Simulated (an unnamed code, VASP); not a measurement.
**SbP5: VASP beside the unnamed code**

```
CELL_PARAMETERS angstrom
5.04020 0.00000 0.00000
-2.52010 4.36494 0.00000
0.00000 0.00000 4.68966
ATOMIC_POSITIONS crystal
Sb 0.00000 0.00000 0.00000
P 0.50000 0.00000 0.50000
P 0.50000 0.50000 0.50000
P 0.00000 0.50000 0.50000
P 0.33333 0.66667 0.00000
P 0.66667 0.33333 0.00000
```

Change from the starting cell: species swapped into the TmNi5 type (P6/mmm, No. 191).

Alike in both runs: functional PBE; k mesh 12 × 12 × 8; occupations gaussian, width 0.1 eV; no spin polarisation.

The unnamed code relaxed the structure, and its values are those at the end. VASP's run is a single point on that final structure, the one shown.

|  | VASP | unnamed code |
| --- | --- | --- |
| version | VASP 6.6.1 | unnamed code |
| potentials or method | VASP PAW PBE potentials, release 64 (Sb, P) | scalar-relativistic, plane waves, PAW |
| plane-wave cutoff (eV) | 520 | 420 |
| valence electrons in the cell | 30 | 40 |

|  | VASP | unnamed code | unnamed code less VASP |
| --- | --- | --- | --- |
| gap on the k mesh at the Fermi level (eV) | none | none | - |
| pressure (GPa) | -0.2 | 0.0 | +0.22 |

A gap of «none» marks a metal or a gap that the smearing closes. With one functional, cell and mesh, what is left measures potentials, basis and numerics. VASP's potentials hold 30 valence electrons a cell and the unnamed code's 40, so a difference there can come from the potentials and not from the codes.

Spin-orbit coupling is off throughout.

How long it took:

- unnamed code: 142 s of wall time on 1 thread of an Intel Xeon at 2.7 GHz, started by `dft run input.yaml --threads 1 --pin off --max-ram 2560MiB --backend cpu --events-out ev --progress --plain --runs-dir out`.

Each time is that of a single run on a host shared with other jobs, which can slow it. The unnamed code's time covers its whole relaxation, of 7 steps. The unnamed code was a development build. These times show the scale of the cost.
